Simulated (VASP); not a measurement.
Crystal: BeB.

```
Be B
1.0
     1.85265    0.00000    0.00000
    -0.46828    2.76534    0.00000
    -0.02764   -1.27911   18.52437
Be B
6 6
Direct
  0.94976 0.76822 0.33711
  0.01706 0.85436 0.84209
  0.07949 0.24982 0.50007
  0.05444 0.22533 0.99514
  0.01685 0.05745 0.16961
  0.06815 0.17589 0.67862
  0.54924 0.18928 0.40844
  0.57152 0.32731 0.90703
  0.51105 0.06913 0.07914
  0.55301 0.16022 0.58741
  0.45785 0.76650 0.24515
  0.50492 0.82314 0.75019
```

| Property | Result |
| --- | --- |
| Program | VASP 6.6.1 |
| Task | relaxation of cell and atoms |
| Functional | PBE |
| Potentials or basis | VASP PAW PBE potentials, release 64 (Be, B) |
| Cutoff | 600 eV |
| k mesh | 10 × 6 × 1 |
| Occupations | gaussian, width 0.1 eV |
| Spin | no spin polarisation |

At the start: pressure 1.8 GPa; volume 7.91 Å³/atom.

**Question.** How do energy, volume and symmetry change on relaxing?

**Answer.** Over 44 steps the energy falls by 267.7 meV/atom and the volume is 7.69 Å³/atom (-2.7 %); space group P1 (No. 1, to 0.1 Å) before, P-6m2 (No. 187, to 0.1 Å).

Step by step:
```csv
step,energy change (eV),largest force (eV/Å),pressure (GPa),volume (Å³)
1,0.0000,0.5623,1.78,94.90
3,-0.8314,1.1850,-2.58,99.18
5,-1.3687,1.2153,-3.01,99.92
7,-1.6048,1.1049,-2.97,100.44
9,-1.9984,0.5919,0.48,97.45
11,-2.1338,0.6533,0.02,96.78
13,-2.2297,0.7212,-0.24,96.09
15,-2.3320,0.8256,0.83,95.07
17,-2.5185,1.0289,1.02,94.55
19,-2.6436,0.5561,-0.16,94.90
21,-2.7278,0.4546,-0.46,94.78
23,-2.8247,0.4536,-0.01,93.98
25,-2.9065,0.8139,-0.05,93.29
27,-2.8323,1.2340,0.80,92.29
29,-3.0082,0.6931,-0.32,92.74
31,-3.1091,0.3728,0.43,92.26
33,-3.1581,0.2489,-0.88,92.80
35,-3.1786,0.1823,0.81,92.11
37,-3.1940,0.1872,-0.24,92.48
39,-3.2044,0.0979,0.01,92.34
41,-3.2090,0.0832,0.19,92.31
43,-3.2107,0.0668,-0.27,92.48
44,-3.2120,0.0376,0.11,92.30
```

Final structure:
```
Be B
1.0
     1.82155    0.15110    0.01276
    -0.25835    3.11535   -0.15942
     0.08572   -2.40305   16.27484
Be B
6 6
Direct
  0.02733 0.76277 0.34802
  0.02660 0.78998 0.84731
  0.02859 0.44254 0.51450
  0.02856 0.44202 0.01418
  0.02740 0.09515 0.18103
  0.02785 0.12186 0.68038
  0.52834 0.32282 0.40288
  0.52774 0.34904 0.90226
  0.52860 0.00089 0.06907
  0.52837 0.00328 0.56891
  0.52682 0.65410 0.23608
  0.52714 0.68222 0.73539
```

Caveat: the k points lie up to 0.39 Å⁻¹ apart in the final cell, too coarse for converged energies and pressures of a metal.

Cost: the PBE cell relaxation behind this (12 atoms in its input) took 25 min of wall time on one MPI rank of AMD EPYC 9R45 (Zen 5). The command was `mpirun -np 1 vasp_std > vasp.out`. The host was shared with other jobs.
